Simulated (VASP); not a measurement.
# Si16C15 (a cell with a defect) in VASP: notebook, part 3 of 3

VASP 6.6.1.

### Step 5. Relaxation of the atoms, PBE, collinear spin (atoms taken out)

Contents of INCAR:

```
  PREC = Accurate
  ENCUT = 520
  EDIFF = 1E-7
  ISMEAR = 0
  SIGMA = 0.01
  LREAL = Auto
  LASPH = True
  NELM = 200
  ALGO = Normal
  ISIF = 2
  LWAVE = False
  LCHARG = False
  ISPIN = 2
  MAGMOM = 0.75 0 0.75 0.75 0 0 0 0 0 0 0 0.75 0 0 0 0 0 0 0 0 0 0 0 0 0 0 0 0 0 0 0
  LORBIT = 11
  GGA = PE
  IBRION = 2
  NSW = 65
  EDIFFG = -0.025
  NELECT = 121.0
  GGA_COMPAT = False
  NELMIN = 4
  KPAR = 2
  NCORE = 2
```

Contents of KPOINTS:

```
Automatic mesh
0
Gamma
  2 2 2
  0.5 0.5 0.5
```

Contents of POSCAR:

```
Si16C15
1.0
    4.3797259441      4.3797259441      4.3797259441
   -4.3797259441     -4.3797259441      4.3797259441
    4.3797259441     -4.3797259441     -4.3797259441
Si C
16 15
Direct
    0.2500000000      0.2500000000      0.7817451174
    0.5013154949      0.0034891464      0.7513154949
    0.2500000000      0.5317451174      0.5000000000
    0.5317451174      0.2500000000      0.5000000000
    0.7521736515     -0.0013154949      0.5000000000
    0.7478263485      0.7478263485      0.7465108536
    0.0034891464      0.5013154949      0.7513154949
    0.2500000000     -0.0013154949      0.0021736515
    0.2500000000      0.7521736515      0.2486845051
    0.5013154949      0.5013154949      0.2534891464
    0.7521736515      0.2500000000      0.2486845051
   -0.0317451174     -0.0317451174      0.2182548826
   -0.0013154949      0.7521736515      0.5000000000
    0.4965108536      0.7478263485     -0.0021736515
    0.7478263485      0.4965108536     -0.0021736515
   -0.0013154949      0.2500000000      0.0021736515
    0.4985260350     -0.0014709871      0.5000000000
    0.2500000000      0.4985260350      0.2485290129
    0.4985260350      0.2500000000      0.2485290129
    0.7500029779      0.0014739650      0.2514739650
    0.7500000000      0.7500000000      0.5000000000
   -0.0014709871      0.4985260350      0.5000000000
    0.2500000000      0.9985290129      0.7485260350
    0.2500000000      0.7500000000      0.0000000000
    0.5014709871      0.5014709871     -0.0000029779
    0.7500000000      0.2500000000      0.0000000000
    0.0014739650      0.0014739650      0.0000029779
    0.0014739650      0.7500029779      0.2514739650
    0.5014709871      0.7499970221      0.7514709871
    0.7499970221      0.5014709871      0.7514709871
   -0.0014709871      0.2500000000      0.7485260350
```

Potentials or basis: VASP PAW PBE potentials, release 64 (Si, C).

Run with:

```bash
$ cat potpaw_PBE.64/Si/POTCAR potpaw_PBE.64/C/POTCAR > POTCAR
$ mpirun -np 4 vasp_std > vasp.out
```

OUTCAR:

```text
PREC = Accurate
   ENCUT = 520
   EDIFF = 1E-7
   ISMEAR = 0
   LREAL = Auto
   LASPH = True
   NELM = 200
   ISIF = 2
   ISPIN = 2
   LORBIT = 11
   GGA = PE
   IBRION = 2
   NSW = 65
   EDIFFG = -0.025
   NELECT = 121.0
   NELMIN = 4

 ion  position               nearest neighbor table
   1  0.250  0.250  0.782-  23 1.84  25 1.84  31 1.84   8 2.93  10 2.93  16 2.93   2 3.09   7 3.09
                             5 3.09  13 3.09  14 3.09  15 3.09
   2  0.501  0.003  0.751-  26 1.88  23 1.89  17 1.89  29 1.92   3 2.93  15 3.05  11 3.08  16 3.08
                             1 3.09   4 3.09   5 3.11  14 3.11   6 3.11   8 3.11   9 3.11  13 3.11
   3  0.250  0.532  0.500-  18 1.84  22 1.84  29 1.84   2 2.93   9 2.93  13 2.93   7 3.09  14 3.09
                            16 3.09   6 3.09  10 3.09  11 3.09
   4  0.532  0.250  0.500-  17 1.84  19 1.84  30 1.84   5 2.93   7 2.93  11 2.93  10 3.09   6 3.09
                            15 3.09   2 3.09   8 3.09   9 3.09
   5  0.752  0.999  0.500-  21 1.88  31 1.89  20 1.89  17 1.92   4 2.93  13 3.05   6 3.08  10 3.08
                            12 3.09   1 3.09   2 3.11  16 3.11  14 3.11   9 3.11   7 3.11  11 3.11
   6  0.748  0.748  0.747-  21 1.88  29 1.89  30 1.89  27 1.92  12 2.93  10 3.05   5 3.08  13 3.08
[... 598 lines left out ...]
  energy-cutoff  :      520.00
  volume of cell :      336.05
      direct lattice vectors                 reciprocal lattice vectors
     4.379725944  4.379725944  4.379725944     0.114162394  0.000000000  0.114162394
    -4.379725944 -4.379725944  4.379725944     0.000000000 -0.114162394  0.114162394
     4.379725944 -4.379725944 -4.379725944     0.114162394 -0.114162394  0.000000000

 POSITION                                       TOTAL-FORCE (eV/Angst)
 -----------------------------------------------------------------------------------
      3.42383     -3.42383     -1.23397         0.007902     -0.007902     -0.007902
      5.47090     -1.11021     -1.07965         0.006081      0.000916     -0.000916
      0.95590     -3.42383      1.23397        -0.007902     -0.007902      0.007902
      3.42383     -0.95590      1.23397         0.007902      0.007902      0.007902
      1.11021     -3.26951      5.47842        -0.000916     -0.000916     -0.006081
      3.26951     -3.26951      3.28104         0.000916     -0.000916      0.006081
[... 23 lines left out ...]
      4.37971     -2.20276      2.18985         0.002763     -0.011528      0.002763
      6.55669      0.00001      2.18988        -0.011528     -0.002763     -0.002763
 -----------------------------------------------------------------------------------
    total drift:                               -0.000003      0.000003     -0.000002

  FREE ENERGIE OF THE ION-ELECTRON SYSTEM (eV)
  ---------------------------------------------------
  free  energy   TOTEN  =      -253.6001900991 eV

  energy  without entropy=     -253.5982618201  energy(sigma->0) =     -253.59922596

 reached required accuracy - stopping structural energy minimisation

 total charge

# of ion       s       p       d       tot
------------------------------------------
    1        0.738   0.894   0.000   1.632
    2        0.698   0.932   0.000   1.629
    3        0.738   0.894   0.000   1.632
    4        0.738   0.894   0.000   1.632
    5        0.698   0.932   0.000   1.629
    6        0.698   0.932   0.000   1.629
[... 23 lines left out ...]
   30        0.839   1.675   0.000   2.514
   31        0.839   1.675   0.000   2.514
--------------------------------------------------
tot         23.900  39.903   0.000  63.802

 magnetization (x)

# of ion       s       p       d       tot
------------------------------------------
    1        0.002   0.018   0.000   0.019
    2       -0.000   0.002   0.000   0.002
    3        0.002   0.018   0.000   0.019
    4        0.002   0.018   0.000   0.019
    5       -0.000   0.002   0.000   0.002
    6       -0.000   0.002   0.000   0.002
[... 23 lines left out ...]
   30        0.000   0.004   0.000   0.004
   31        0.000   0.004   0.000   0.004
--------------------------------------------------
tot          0.010   0.174   0.000   0.184
```

Wall time 94 s (4 MPI ranks of Oxide Virtual Turin-like, shared host); peak memory 0.34 GiB.

Results:

```
Free energy                                           : -253.6002 eV
Largest force after relaxing                          : 0.014 eV/Å
Net moment                                            : 0.50 μB per cell
Valence electrons inside the program's atomic spheres : Si 1.63; C 2.51, 2.52 (each value once)
```

Forces in eV/Å, atoms in the order of the input:
```
Si   0.008 -0.008 -0.008
Si   0.006  0.001 -0.001
Si  -0.008 -0.008  0.008
Si   0.008  0.008  0.008
Si  -0.001 -0.001 -0.006
Si   0.001 -0.001  0.006
Si  -0.001 -0.006 -0.001
Si  -0.001  0.006  0.001
Si   0.001  0.006 -0.001
Si  -0.001  0.001  0.006
Si  -0.006 -0.001 -0.001
Si  -0.008  0.008 -0.008
Si   0.001  0.001 -0.006
Si   0.001 -0.006  0.001
Si   0.006 -0.001  0.001
Si  -0.006  0.001  0.001
C    0.003  0.003 -0.012
C   -0.003  0.012  0.003
C   -0.012  0.003  0.003
C   -0.003 -0.012 -0.003
C    0.000  0.000  0.000
C   -0.003 -0.003 -0.012
C    0.003  0.012 -0.003
C    0.000  0.000  0.000
C    0.003 -0.003  0.012
C    0.000  0.000  0.000
C   -0.003  0.003  0.012
C    0.012  0.003 -0.003
C    0.012 -0.003  0.003
C    0.003 -0.012  0.003
C   -0.012 -0.003 -0.003
```

Final structure:
```
Si C
1.0
     4.37973    4.37973    4.37973
    -4.37973   -4.37973    4.37973
     4.37973   -4.37973   -4.37973
Si C
16 15
Direct
  0.25000 0.25000 0.78175
  0.50132 0.00349 0.75132
  0.25000 0.53175 0.50000
  0.53175 0.25000 0.50000
  0.75217 0.99868 0.50000
  0.74783 0.74783 0.74651
  0.00349 0.50132 0.75132
  0.25000 0.99868 0.00217
  0.25000 0.75217 0.24868
  0.50132 0.50132 0.25349
  0.75217 0.25000 0.24868
  0.96825 0.96825 0.21826
  0.99868 0.75217 0.50000
  0.49651 0.74783 0.99783
  0.74783 0.49651 0.99783
  0.99868 0.25000 0.00217
  0.49853 0.99853 0.50000
  0.25000 0.49853 0.24853
  0.49853 0.25000 0.24853
  0.75000 0.00147 0.25147
  0.75000 0.75000 0.50000
  0.99853 0.49853 0.50000
  0.25000 0.99853 0.74853
  0.25000 0.75000 0.00000
  0.50147 0.50147 0.00000
  0.75000 0.25000 0.00000
  0.00147 0.00147 0.00000
  0.00147 0.75000 0.25147
  0.50147 0.75000 0.75147
  0.75000 0.50147 0.75147
  0.99853 0.25000 0.74853
```

Caveat: the k points lie up to 0.51 Å⁻¹ apart; the cell carries a net charge on a neutralising background, which shifts energy and pressure; the cell differs from its parent crystal (atoms taken out); the relaxation stopped at its first step, so nothing moved.
